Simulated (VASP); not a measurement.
# NaCl in VASP: single point with PBE

Aim: the single point of NaCl with PBE.

All numbers are computed with VASP 6.6.1; they aren't measurements. Logs are shortened: lines on timing, memory, paths and dates and some standing lists are left out, and cuts for length are marked.

**1. The cell of the first run**

The typed cell holds 4 atoms: a = 4.785 Å, b = 4.785 Å, c = 5.656 Å, α = 90.00°, β = 90.00°, γ = 120.00°.

The cell was built from a structure type or drawn by symmetry, and may not be a known phase.

**2. Single point, PBE**

The input, INCAR:

```
PREC     = Accurate       # precision mode
ENCUT    = 520            # plane-wave cutoff, eV
EDIFF    = 1E-6           # SCF threshold, eV
ISMEAR   = 0              # smearing method
SIGMA    = 0.02           # smearing width, eV
LREAL    = F              # projectors in reciprocal space
LASPH    = T              # aspherical terms in the spheres
NELM     = 100            # most SCF steps
ALGO     = Normal         # electronic algorithm
ISIF     = 2              # what is computed and relaxed
LWAVE    = F              # write WAVECAR
LCHARG   = F              # write CHGCAR
GGA      = PE             # functional
NBANDS   = 22             # bands
```

The input, KPOINTS:

```
Automatic mesh
0
Gamma
  6 6 4
```

The input, POSCAR:

```
NaCl
1.0
    4.7850375441      0.0000000000      0.0000000000
   -2.3925187720      4.1439640712      0.0000000000
    0.0000000000      0.0000000000      5.6564990594
Na Cl
2 2
Direct
    0.3333333333      0.6666666667      0.9375150045
    0.6666666667      0.3333333333      0.4375150045
    0.3333333333      0.6666666667      0.4374849955
    0.6666666667      0.3333333333      0.9374849955
```

Potentials or basis: VASP PAW PBE potentials, release 64 (Na_pv, Cl).

Command:

```sh
$ cat potpaw_PBE.64/Na_pv/POTCAR potpaw_PBE.64/Cl/POTCAR > POTCAR
$ mpirun -np 1 vasp_std > vasp.out
```

OUTCAR:

```text
PREC = Accurate
   ENCUT = 520
   EDIFF = 1E-6
   ISMEAR = 0
   LREAL = F
   LASPH = T
   NELM = 100
   ISIF = 2
   GGA = PE

 ion  position               nearest neighbor table
   1  0.333  0.667  0.938-
   2  0.667  0.333  0.438-
   3  0.333  0.667  0.437-
   4  0.667  0.333  0.937-

  LATTYP: Found a hexagonal cell.
 ALAT       =     4.7850375441
 C/A-ratio  =     1.1821221897

  Lattice vectors:

 A1 = (   4.7850375441,   0.0000000000,   0.0000000000)
 A2 = (  -2.3925187720,   4.1439640712,   0.0000000000)
 A3 = (   0.0000000000,   0.0000000000,   5.6564990594)

Analysis of symmetry for initial positions (statically):
=====================================================================
 Subroutine PRICEL returns:
 Original cell was already a primitive cell.

 Routine SETGRP: Setting up the symmetry group for a
 hexagonal supercell.

 Subroutine GETGRP returns: Found 12 space group operations
 (whereof  6 operations were pure point group operations)
 out of a pool of 24 trial point group operations.

The static configuration has the point symmetry C_3v.
 The point group associated with its full space group is C_6v.

Analysis of symmetry for dynamics (positions and initial velocities):
=====================================================================
 Subroutine PRICEL returns:
 Original cell was already a primitive cell.

 Routine SETGRP: Setting up the symmetry group for a
 hexagonal supercell.

 Subroutine GETGRP returns: Found 12 space group operations
 (whereof  6 operations were pure point group operations)
 out of a pool of 24 trial point group operations.

The dynamic configuration has the point symmetry C_3v.
 The point group associated with its full space group is C_6v.

 Subroutine INISYM returns: Found 12 space group operations
 (whereof  6 operations are pure point group operations),
 and found     1 'primitive' translations

----------------------------------------------------------------------------------------

                                     Primitive cell

  volume of cell :     112.1629

  direct lattice vectors                    reciprocal lattice vectors
     4.785037544  0.000000000  0.000000000     0.208984776  0.120657417  0.000000000
    -2.392518772  4.143964071  0.000000000     0.000000000  0.241314834  0.000000000
     0.000000000  0.000000000  5.656499059     0.000000000  0.000000000  0.176787796

  length of vectors
     4.785037544  4.785037544  5.656499059     0.241314834  0.241314834  0.176787796

  position of ions in fractional coordinates (direct lattice)
     0.333333333  0.666666667  0.937515004
     0.666666667  0.333333333  0.437515004
     0.333333333  0.666666667  0.437484996
     0.666666667  0.333333333  0.937484995

  ion indices of the primitive-cell ions
   primitive index   ion index
                 1           1
                 2           2
                 3           3
                 4           4

----------------------------------------------------------------------------------------

 KPOINTS: Automatic mesh

Automatic generation of k-mesh.
 Grid dimensions read from file:
 generate k-points for:    6    6    4

 Generating k-lattice:

  Cartesian coordinates                     Fractional coordinates (reciprocal lattice)
     0.034830796  0.020109569  0.000000000     0.166666667  0.000000000  0.000000000
     0.000000000  0.040219139  0.000000000     0.000000000  0.166666667  0.000000000
     0.000000000  0.000000000  0.044196949     0.000000000  0.000000000  0.250000000

  Length of vectors
     0.040219139  0.040219139  0.044196949

  Shift w.r.t. Gamma in fractional coordinates (k-lattice)
     0.000000000  0.000000000  0.000000000

 Subroutine IBZKPT returns following result:
 ===========================================

 Found     21 irreducible k-points:

 Following reciprocal coordinates:
            Coordinates               Weight
  0.000000  0.000000  0.000000      1.000000
  0.166667 -0.000000  0.000000      6.000000
  0.333333 -0.000000  0.000000      6.000000
  0.500000 -0.000000  0.000000      3.000000
  0.166667  0.166667  0.000000      6.000000
  0.333333  0.166667  0.000000     12.000000
[... 13 lines left out ...]
  0.333333  0.166667  0.500000     12.000000
  0.333333  0.333333  0.500000      2.000000
   k-points           NKPTS =     21   k-points in BZ     NKDIM =     21   number of bands    NBANDS=     22
   number of dos      NEDOS =    301   number of ions     NIONS =      4
   total plane-waves  NPLWV =  54432
   dimension x,y,z NGX =    36 NGY =   36 NGZ =   42
   dimension x,y,z NGXF=    72 NGYF=   72 NGZF=   84
   ions per type =               2   2
   NGX,Y,Z   is equivalent  to a cutoff of  12.51, 12.51, 12.34 a.u.
   NGXF,Y,Z  is equivalent  to a cutoff of  25.01, 25.01, 24.69 a.u.
 SYSTEM =  unknown system
   PREC   = accura    normal or accurate (medium, high low for compatibility)
   ISTART =      0    job   : 0-new  1-cont  2-samecut
   ICHARG =      2    charge: 1-file 2-atom 10-const
   ISPIN  =      1    spin polarized calculation?
   LNONCOLLINEAR =      F non collinear calculations
   LSORBIT =      F    spin-orbit coupling
   LASPH  =      T    aspherical Exc in radial PAW
   ENCUT  =  520.0 eV  38.22 Ry    6.18 a.u.   8.90  8.90 10.52*2*pi/ulx,y,z
   NELM   =    100;   NELMIN=  2; NELMDL= -5     # of ELM steps
   EDIFF  = 0.1E-05   stopping-criterion for ELM
   LREAL  =      F    real-space projection
   EDIFFG = 0.1E-04   stopping-criterion for IOM
   NSW    =      0    number of steps for IOM
   IBRION =     -1    ionic relax: 0-MD 1-quasi-New 2-CG
   NFREE  =      0    steps in history (QN), initial steepest desc. (CG)
   ISIF   =      2    stress and relaxation
   ISYM   =      2    0-nonsym 1-usesym 2-fastsym
   POTIM  = 0.5000    time-step for ionic-motion
   TEBEG  =    0.0;   TEEND  =   0.0 temperature during run
   PSTRESS=    0.0 pullay stress
   NELECT =      28.0000    total number of electrons
   NUPDOWN=      -1.0000    fix difference up-down
   EMIN   =  10.00;   EMAX   =-10.00  energy-range for DOS
   EFERMI =   0.00;   METHOD = LEGACY
   ISMEAR =     0;   SIGMA  =   0.02  broadening in eV -4-tet -1-fermi 0-gaus
   EFERMI_NEDOS =   21; number of points for ismear=-14 and -15
   IALGO  =     38    algorithm
   IMIX   =      4    mixing-type and parameters
     AMIX     =   0.40;   BMIX     =  1.00
     AMIX_MAG =   1.60;   BMIX_MAG =  1.00
  volume/ion in A,a.u.               =      28.04       189.23
  Fermi-wavevector in a.u.,A,eV,Ry     =   1.030808  1.947945 14.457079  1.062565
  Thomas-Fermi vector in A             =   2.164925
   LORBIT       =      0    0 simple, 1 ext, 2 COOP (PROOUT), +10 PAW based schemes
   GGA     = PE    functional components
   LHFCALC =     F    Hartree Fock is set to
   AEXX    =    0.0000 exact exchange contribution
   IVDW    =     0    specifies the selected vdW correction
   LEPSILON=     F    determine dielectric tensor
   LRPA    =     F    only Hartree local field effects (RPA)
 non-spin polarized calculation
 Gauss-broadening in eV      SIGMA  =   0.02
  energy-cutoff  :      520.00
  volume of cell :      112.16
 maximum number of plane-waves:      3054
 NGX is ok and might be reduce to    36
   NGX = 17   NGY = 17   NGZ = 21

 number of electron      28.0000006 magnetization

 Free energy of the ion-electron system (eV)
  ---------------------------------------------------
  ext. energy  EPLUGINS =         0.00000000
  ---------------------------------------------------
  free energy    TOTEN  =       -13.43150691 eV

  energy without entropy =      -13.43150691  energy(sigma->0) =      -13.43150691

 E-fermi :  -1.7608     XC(G=0):  -7.0557

 val. band max:       -1.8832017035   @ k =   0.0000   0.0000   0.0000
 cond. band min:       2.8551328901   @ k =   0.0000   0.0000   0.0000
 fundamental gap:      4.7383345936
 Fermi energy:        -1.7608368290

 k-point     1 :       0.0000    0.0000    0.0000
  band No.  band energies     occupation
      1     -22.8282      2.00000
      2     -22.8282      2.00000
      3     -22.8264      2.00000
      4     -22.8217      2.00000
      5     -22.8217      2.00000
      6     -22.8095      2.00000
[... 14 lines left out ...]
     21       8.9988      0.00000
     22       9.2000      0.00000

 k-point     2 :       0.1667   -0.0000    0.0000
  band No.  band energies     occupation
      1     -22.8293      2.00000
      2     -22.8287      2.00000
      3     -22.8253      2.00000
      4     -22.8233      2.00000
      5     -22.8216      2.00000
      6     -22.8104      2.00000
[... 14 lines left out ...]
     21       8.7283      0.00000
     22       9.0495      0.00000

 k-point     3 :       0.3333   -0.0000    0.0000
  band No.  band energies     occupation
      1     -22.8315      2.00000
      2     -22.8296      2.00000
      3     -22.8266      2.00000
      4     -22.8226      2.00000
      5     -22.8215      2.00000
      6     -22.8129      2.00000
[... 14 lines left out ...]
     21       9.1201      0.00000
     22       9.3646      0.00000

 k-point     4 :       0.5000   -0.0000    0.0000
  band No.  band energies     occupation
      1     -22.8325      2.00000
      2     -22.8300      2.00000
      3     -22.8283      2.00000
      4     -22.8215      2.00000
      5     -22.8205      2.00000
      6     -22.8149      2.00000
[... 14 lines left out ...]
     21       9.5462      0.00000
     22       9.9806      0.00000

 k-point     5 :       0.1667    0.1667    0.0000
  band No.  band energies     occupation
      1     -22.8306      2.00000
      2     -22.8297      2.00000
      3     -22.8257      2.00000
      4     -22.8234      2.00000
      5     -22.8216      2.00000
      6     -22.8122      2.00000
[... 342 lines left out ...]
 k-point    19 :       0.1667    0.1667    0.5000
  band No.  band energies     occupation
      1     -22.8328      2.00000
      2     -22.8328      2.00000
      3     -22.8256      2.00000
      4     -22.8256      2.00000
      5     -22.8151      2.00000
      6     -22.8151      2.00000
[... 14 lines left out ...]
     21       9.0502      0.00000
     22       9.0502      0.00000

 k-point    20 :       0.3333    0.1667    0.5000
  band No.  band energies     occupation
      1     -22.8359      2.00000
      2     -22.8359      2.00000
      3     -22.8261      2.00000
      4     -22.8261      2.00000
      5     -22.8137      2.00000
      6     -22.8137      2.00000
[... 14 lines left out ...]
     21       9.4156      0.00000
     22       9.4156      0.00000

 k-point    21 :       0.3333    0.3333    0.5000
  band No.  band energies     occupation
      1     -22.8366      2.00000
      2     -22.8366      2.00000
      3     -22.8266      2.00000
      4     -22.8266      2.00000
      5     -22.8132      2.00000
      6     -22.8132      2.00000
[... 14 lines left out ...]
     21      10.0631      0.00000
     22      10.0632      0.00000

------------------------ aborting loop because EDIFF is reached ----------------------------------------

  FORCE on cell =-STRESS in cart. coord.  units (eV):
  Direction    XX          YY          ZZ          XY          YZ          ZX
  --------------------------------------------------------------------------------------
  -------------------------------------------------------------------------------------
  Total       -0.0411541     -0.0411541     -0.0301336     -0.0000000     -0.0000000      0.0000000
  in kB       -0.5878611     -0.5878611     -0.4304406     -0.0000000     -0.0000000      0.0000000
  external PRESSURE =      -0.5353876 kB  Pullay stress =       0.0000000 kB

 VOLUME and BASIS-vectors are now :
 -----------------------------------------------------------------------------
  energy-cutoff  :      520.00
  volume of cell :      112.16
      direct lattice vectors                 reciprocal lattice vectors
     4.785037544  0.000000000  0.000000000     0.208984776  0.120657417  0.000000000
    -2.392518772  4.143964071  0.000000000     0.000000000  0.241314834  0.000000000
     0.000000000  0.000000000  5.656499059     0.000000000  0.000000000  0.176787796

 POSITION                                       TOTAL-FORCE (eV/Angst)
 -----------------------------------------------------------------------------------
     -0.00000      2.76264      5.30305         0.000000      0.000000     -0.000481
      2.39252      1.38132      2.47480        -0.000000     -0.000000     -0.000481
     -0.00000      2.76264      2.47463        -0.000000     -0.000000      0.000481
      2.39252      1.38132      5.30288        -0.000000     -0.000000      0.000481
 -----------------------------------------------------------------------------------
    total drift:                               -0.000000      0.000000     -0.000516

  FREE ENERGIE OF THE ION-ELECTRON SYSTEM (eV)
  ---------------------------------------------------
  free  energy   TOTEN  =       -13.4315069057 eV

  energy  without entropy=      -13.4315069057  energy(sigma->0) =      -13.43150691
```

Wall time 18 s (1 thread of Intel Xeon 6975P-C (Granite Rapids), shared host); peak memory 0.22 GiB.

Results:

```yaml
Free_energy: -13.4315 eV
Pressure: -0.1 GPa
Band_gap_on_the_k_mesh: 4.74 eV
```

Levels at points of the mesh, in eV from the valence-band top:
```csv
k point,band 12,band 13,band 14,band 15,band 16,band 17
"(0.00, 0.00, 0.00)",-0.30,-0.30,0.00,4.74,7.54,9.71
"(0.50, 0.00, 0.00)",-0.74,-0.48,-0.21,7.23,7.40,8.69
"(0.00, 0.00, 0.50)",-0.52,-0.52,-0.52,6.49,6.49,9.62
"(0.50, 0.00, 0.50)",-0.60,-0.24,-0.24,7.29,7.29,9.60
```
